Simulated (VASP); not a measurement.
# NiO (Fm-3m) in VASP: single point with PBE+U

Aim: the single point of NiO with PBE+U.

All numbers are computed with VASP 6.6.1; they aren't measurements. Logs are shortened: lines on timing, memory, paths and dates and some standing lists are left out, and cuts for length are marked.

## (1) The cell of the first run

The structure is cubic, space group Fm-3m (No. 225). Conventional cell: a = 4.183 Å, b = 4.183 Å, c = 4.183 Å, α = 90.00°, β = 90.00°, γ = 90.00°. Within 2.8 Å of Ni (site symmetry m-3m) lie 6 O at 2.09 Å. O (site symmetry m-3m) has 6 Ni at 2.09 Å within 2.8 Å.

## (2) Single point, PBE+U, collinear spin, antiferromagnetic start

File INCAR:

```
SYSTEM = NiO
  PREC = Accurate
  ENCUT = 700
  EDIFF = 1E-6
  ISMEAR = 0
  SIGMA = 0.05
  LREAL = .False.
  LASPH = .True.
  NELM = 200
  ALGO = Normal
  ISIF = 2
  LWAVE = .False.
  LCHARG = .False.
  ISPIN = 2
  MAGMOM = 1.86 -1.86 0 0
  LORBIT = 11
  LMAXMIX = 4
  LDAU = .True.
  LDAUTYPE = 2
  LDAUL = 2 -1
  LDAUU = 7 0
  LDAUJ = 0 0
  LDAUPRINT = 1
  GGA = PE
  NBANDS = 36
  GGA_COMPAT = .False.
```

File KPOINTS:

```
regular mesh
0
Gamma
  8 8 8
  0 0 0
```

File POSCAR:

```
NiO
1.0
    0.0000000000      2.0913095100      2.0913095100
    2.0913095100      0.0000000000      2.0913095100
    4.1826190200      4.1826190200      0.0000000000
Ni O
2 2
Direct
    0.0000000000      0.0000000000      0.0000000000
    0.0000000000      0.0000000000      0.5000000000
    0.5000000000      0.5000000000      0.2500000000
    0.5000000000      0.5000000000      0.7500000000
```

Potentials or basis: VASP PAW PBE potentials, release 64 (Ni_sv_GW, O).

The run is started by

```console
$ cat potpaw_PBE.64/Ni_sv_GW/POTCAR potpaw_PBE.64/O/POTCAR > POTCAR
$ mpirun -np 1 vasp_std > vasp.out
```

OUTCAR:

```text
SYSTEM = NiO
   PREC = Accurate
   ENCUT = 700
   EDIFF = 1E-6
   ISMEAR = 0
   LREAL = .False.
   LASPH = .True.
   NELM = 200
   ISIF = 2
   ISPIN = 2
   LORBIT = 11
   GGA = PE

 ion  position               nearest neighbor table
   1  0.000  0.000  0.000-   4 2.09   3 2.09   4 2.09   3 2.09   4 2.09   3 2.09
   2  0.000  0.000  0.500-   3 2.09   3 2.09   4 2.09   3 2.09   4 2.09   4 2.09
   3  0.500  0.500  0.250-   1 2.09   1 2.09   2 2.09   1 2.09   2 2.09   2 2.09
   4  0.500  0.500  0.750-   2 2.09   1 2.09   2 2.09   1 2.09   2 2.09   1 2.09

  LATTYP: Found a trigonal (rhomboedric) cell.
 ALAT       =     5.1226411937
 COS(alpha) =     0.8333333333

  Lattice vectors:

 A1 = (   4.1826190200,   2.0913095100,  -2.0913095100)
 A2 = (   2.0913095100,   2.0913095100,  -4.1826190200)
 A3 = (   2.0913095100,   4.1826190200,  -2.0913095100)

Analysis of symmetry for initial positions (statically):
=====================================================================
 Subroutine PRICEL returns following result:

  LATTYP: Found a face centered cubic cell.
 ALAT       =     4.1826190200
[... 12 lines left out ...]
 Subroutine GETGRP returns: Found 12 space group operations
 (whereof 12 operations were pure point group operations)
 out of a pool of 12 trial point group operations.

The static configuration has the point symmetry D_3d.

Analysis of symmetry for dynamics (positions and initial velocities):
=====================================================================
 Subroutine PRICEL returns following result:

  LATTYP: Found a face centered cubic cell.
 ALAT       =     4.1826190200
[... 12 lines left out ...]
 Subroutine GETGRP returns: Found 12 space group operations
 (whereof 12 operations were pure point group operations)
 out of a pool of 12 trial point group operations.

The dynamic configuration has the point symmetry D_3d.

Analysis of structural, dynamic, and magnetic symmetry:
=====================================================================
 Subroutine PRICEL returns following result:

  LATTYP: Found a face centered cubic cell.
 ALAT       =     4.1826190200
[... 12 lines left out ...]
 Subroutine GETGRP returns: Found 12 space group operations
 (whereof 12 operations were pure point group operations)
 out of a pool of 12 trial point group operations.

The overall configuration has the point symmetry D_3d.

 Subroutine INISYM returns: Found 12 space group operations
 (whereof 12 operations are pure point group operations),
 and found     2 'primitive' translations

----------------------------------------------------------------------------------------

                                     Primitive cell

  volume of cell :      18.2930

  direct lattice vectors                    reciprocal lattice vectors
     0.000000000  2.091309510  2.091309510    -0.239084649  0.239084649  0.239084649
     2.091309510  0.000000000  2.091309510     0.239084649 -0.239084649  0.239084649
     2.091309510  2.091309510  0.000000000     0.239084649  0.239084649 -0.239084649

[... 143 lines left out ...]
 -0.0000  0.9323  0.0000  0.0000 -0.0001
  0.0001  0.0000  0.0999  0.0000 -0.0000
 -0.0000  0.0000  0.0000  0.9323  0.0001
 -0.0000 -0.0001 -0.0000  0.0001  0.0999

 occupancies and eigenvectors

  o =  0.0999  v =  0.0000  0.0000  0.0000  0.0000  0.0000 -0.0000  0.0001  0.0231 -0.0001  0.9997      0.0000  0.0000  0.0000  0.0000  0.0000  0.0000  0.0000  0.0000  0.0000  0.0000
  o =  0.0999  v =  0.0000  0.0000  0.0000  0.0000  0.0000 -0.0001 -0.0000  0.9997 -0.0000 -0.0231      0.0000  0.0000  0.0000  0.0000  0.0000  0.0000  0.0000  0.0000  0.0000  0.0000
  o =  0.9323  v =  0.0000  0.0000  0.0000  0.0000  0.0000  0.3060  0.8086  0.0000 -0.5026 -0.0001      0.0000  0.0000  0.0000  0.0000  0.0000  0.0000  0.0000  0.0000  0.0000  0.0000
  o =  0.9323  v =  0.0000  0.0000  0.0000  0.0000  0.0000  0.7570  0.1135  0.0001  0.6435  0.0000      0.0000  0.0000  0.0000  0.0000  0.0000  0.0000  0.0000  0.0000  0.0000  0.0000
  o =  0.9323  v =  0.0000  0.0000  0.0000  0.0000  0.0000 -0.5774  0.5774 -0.0000  0.5774  0.0000      0.0000  0.0000  0.0000  0.0000  0.0000  0.0000  0.0000  0.0000  0.0000  0.0000
  o =  0.9399  v =  0.5774 -0.5774  0.0000 -0.5774  0.0000  0.0000  0.0000  0.0000  0.0000  0.0000      0.0000  0.0000  0.0000  0.0000  0.0000  0.0000  0.0000  0.0000  0.0000  0.0000
  o =  0.9399  v =  0.8054  0.5188  0.0013  0.2866 -0.0002  0.0000  0.0000  0.0000  0.0000  0.0000      0.0000  0.0000  0.0000  0.0000  0.0000  0.0000  0.0000  0.0000  0.0000  0.0000
  o =  0.9399  v =  0.1341 -0.6305  0.0002  0.7646  0.0013  0.0000  0.0000  0.0000  0.0000  0.0000      0.0000  0.0000  0.0000  0.0000  0.0000  0.0000  0.0000  0.0000  0.0000  0.0000
  o =  0.9673  v =  0.0011  0.0005 -1.0000  0.0005  0.0000  0.0000  0.0000  0.0000  0.0000  0.0000      0.0000  0.0000  0.0000  0.0000  0.0000  0.0000  0.0000  0.0000  0.0000  0.0000
  o =  0.9673  v =  0.0000  0.0009  0.0000 -0.0009  1.0000  0.0000  0.0000  0.0000  0.0000  0.0000      0.0000  0.0000  0.0000  0.0000  0.0000  0.0000  0.0000  0.0000  0.0000  0.0000

atom =   2  type =  1  l = 2

 onsite density matrix

spin component  1

  0.9323 -0.0000  0.0001 -0.0000  0.0000
 -0.0000  0.9323  0.0000  0.0000 -0.0001
  0.0001  0.0000  0.0999  0.0000 -0.0000
 -0.0000  0.0000  0.0000  0.9323  0.0001
  0.0000 -0.0001 -0.0000  0.0001  0.0999

spin component  2

  0.9399  0.0000 -0.0000  0.0000 -0.0000
  0.0000  0.9399 -0.0000 -0.0000  0.0000
 -0.0000 -0.0000  0.9673 -0.0000 -0.0000
  0.0000 -0.0000 -0.0000  0.9399 -0.0000
 -0.0000  0.0000 -0.0000 -0.0000  0.9673

 occupancies and eigenvectors

  o =  0.0999  v =  0.0000 -0.0001  0.0000  0.0001 -1.0000  0.0000  0.0000  0.0000  0.0000  0.0000      0.0000  0.0000  0.0000  0.0000  0.0000  0.0000  0.0000  0.0000  0.0000  0.0000
  o =  0.0999  v =  0.0001  0.0000 -1.0000  0.0000 -0.0000  0.0000  0.0000  0.0000  0.0000  0.0000      0.0000  0.0000  0.0000  0.0000  0.0000  0.0000  0.0000  0.0000  0.0000  0.0000
  o =  0.9323  v =  0.0000 -0.7071 -0.0000  0.7071  0.0001  0.0000  0.0000  0.0000  0.0000  0.0000      0.0000  0.0000  0.0000  0.0000  0.0000  0.0000  0.0000  0.0000  0.0000  0.0000
  o =  0.9323  v = -0.8165 -0.4082 -0.0001 -0.4082 -0.0000  0.0000  0.0000  0.0000  0.0000  0.0000      0.0000  0.0000  0.0000  0.0000  0.0000  0.0000  0.0000  0.0000  0.0000  0.0000
  o =  0.9323  v =  0.5774 -0.5774  0.0000 -0.5774 -0.0000  0.0000  0.0000  0.0000  0.0000  0.0000      0.0000  0.0000  0.0000  0.0000  0.0000  0.0000  0.0000  0.0000  0.0000  0.0000
  o =  0.9399  v =  0.0000  0.0000  0.0000  0.0000  0.0000  0.5774 -0.5774 -0.0000 -0.5774  0.0000      0.0000  0.0000  0.0000  0.0000  0.0000  0.0000  0.0000  0.0000  0.0000  0.0000
  o =  0.9399  v =  0.0000  0.0000  0.0000  0.0000  0.0000 -0.7853 -0.5862 -0.0013 -0.1991  0.0004      0.0000  0.0000  0.0000  0.0000  0.0000  0.0000  0.0000  0.0000  0.0000  0.0000
  o =  0.9399  v =  0.0000  0.0000  0.0000  0.0000  0.0000  0.2235 -0.5684  0.0004  0.7918  0.0013      0.0000  0.0000  0.0000  0.0000  0.0000  0.0000  0.0000  0.0000  0.0000  0.0000
  o =  0.9673  v =  0.0000  0.0000  0.0000  0.0000  0.0000  0.0011  0.0005 -1.0000  0.0005 -0.0000      0.0000  0.0000  0.0000  0.0000  0.0000  0.0000  0.0000  0.0000  0.0000  0.0000
  o =  0.9673  v =  0.0000  0.0000  0.0000  0.0000  0.0000  0.0000  0.0009 -0.0000 -0.0009  1.0000      0.0000  0.0000  0.0000  0.0000  0.0000  0.0000  0.0000  0.0000  0.0000  0.0000

 number of electron      47.9999998 magnetization       0.0000000

 Free energy of the ion-electron system (eV)
  ---------------------------------------------------
  ext. energy  EPLUGINS =         0.00000000
  ---------------------------------------------------
  free energy    TOTEN  =       -20.12978539 eV

  energy without entropy =      -20.12978539  energy(sigma->0) =      -20.12978539

 E-fermi :   5.9172     XC(G=0): -12.9767

 val. band max:        5.5304281879   @ k =   0.0000   0.0000   0.5000
 cond. band min:       8.7227676915   @ k =   0.0000   0.0000   0.0000
 fundamental gap:      3.1923395036
 Fermi energy:         5.9172038002

 spin component 1

 k-point     1 :       0.0000    0.0000    0.0000
  band No.  band energies     occupation
      1     -97.7107      1.00000
      2     -95.4484      1.00000
      3     -58.1070      1.00000
      4     -58.0940      1.00000
      5     -58.0940      1.00000
      6     -55.9006      1.00000
[... 1865 lines left out ...]
     35      23.8439      0.00000
     36      28.3299      0.00000

 [... further k-points ...]

------------------------ aborting loop because EDIFF is reached ----------------------------------------

  FORCE on cell =-STRESS in cart. coord.  units (eV):
  Direction    XX          YY          ZZ          XY          YZ          ZX
  --------------------------------------------------------------------------------------
  -------------------------------------------------------------------------------------
  Total        1.8484331      1.8484331      1.8484331     -0.0237510      0.0237510      0.0237510
  in kB       80.9467445     80.9467445     80.9467445     -1.0401054      1.0401054      1.0401054
  external PRESSURE =      80.9467445 kB  Pullay stress =       0.0000000 kB

 VOLUME and BASIS-vectors are now :
 -----------------------------------------------------------------------------
  energy-cutoff  :      700.00
  volume of cell :       36.59
      direct lattice vectors                 reciprocal lattice vectors
     0.000000000  2.091309510  2.091309510    -0.239084649  0.239084649  0.239084649
     2.091309510  0.000000000  2.091309510     0.239084649 -0.239084649  0.239084649
     4.182619020  4.182619020  0.000000000     0.119542324  0.119542324 -0.119542324

 POSITION                                       TOTAL-FORCE (eV/Angst)
 -----------------------------------------------------------------------------------
      0.00000      0.00000      0.00000        -0.000000     -0.000000      0.000000
      2.09131      2.09131      0.00000         0.000000      0.000000     -0.000000
      2.09131      2.09131      2.09131        -0.000000     -0.000000      0.000000
      4.18262      4.18262      2.09131        -0.000000      0.000000     -0.000000
 -----------------------------------------------------------------------------------
    total drift:                                0.000000      0.000000      0.000000

  FREE ENERGIE OF THE ION-ELECTRON SYSTEM (eV)
  ---------------------------------------------------
  free  energy   TOTEN  =       -20.1297853873 eV

  energy  without entropy=      -20.1297853873  energy(sigma->0) =      -20.12978539

 total charge

# of ion       s       p       d       f       tot
--------------------------------------------------
    1        2.160   6.226   7.725   0.010  16.121
    2        2.160   6.226   7.725   0.010  16.121
    3        1.546   3.496   0.000   0.000   5.042
    4        1.546   3.496   0.000   0.000   5.042
--------------------------------------------------
tot          7.410  19.445  15.450   0.019  42.325

 magnetization (x)

# of ion       s       p       d       f       tot
--------------------------------------------------
    1        0.001  -0.001   1.755   0.001   1.756
    2       -0.001   0.001  -1.755  -0.001  -1.756
    3        0.000   0.000   0.000   0.000   0.000
    4        0.000   0.000   0.000   0.000   0.000
--------------------------------------------------
tot          0.000   0.000   0.000   0.000   0.000
```

Wall time 4.9 min (1 thread of Intel Xeon Platinum 8488C (Sapphire Rapids), shared host); peak memory 0.38 GiB.

What came out:

| Property | Result |
| --- | --- |
| Free energy | -20.1298 eV |
| Pressure | 8.1 GPa |
| Band gap on the k mesh | 3.19 eV |
| Net moment | 0.00 μB per cell |
| Site moments | Ni +1.76, -1.76; O +0.00 μB |
| Valence electrons inside the program's atomic spheres | Ni 16.12; O 5.04 |

Eigenvalues of the final occupation matrices:
| site | spin | trace | eigenvalues |
| --- | --- | --- | --- |
| site 1 d | 1 | 4.75 | 0.94 0.94 0.94 0.97 0.97 |
| site 1 d | 2 | 3.00 | 0.10 0.10 0.93 0.93 0.93 |
| site 2 d | 1 | 3.00 | 0.10 0.10 0.93 0.93 0.93 |
| site 2 d | 2 | 4.75 | 0.94 0.94 0.94 0.97 0.97 |

Caveat: the cell stands under pressure. A k mesh can miss the band edges.
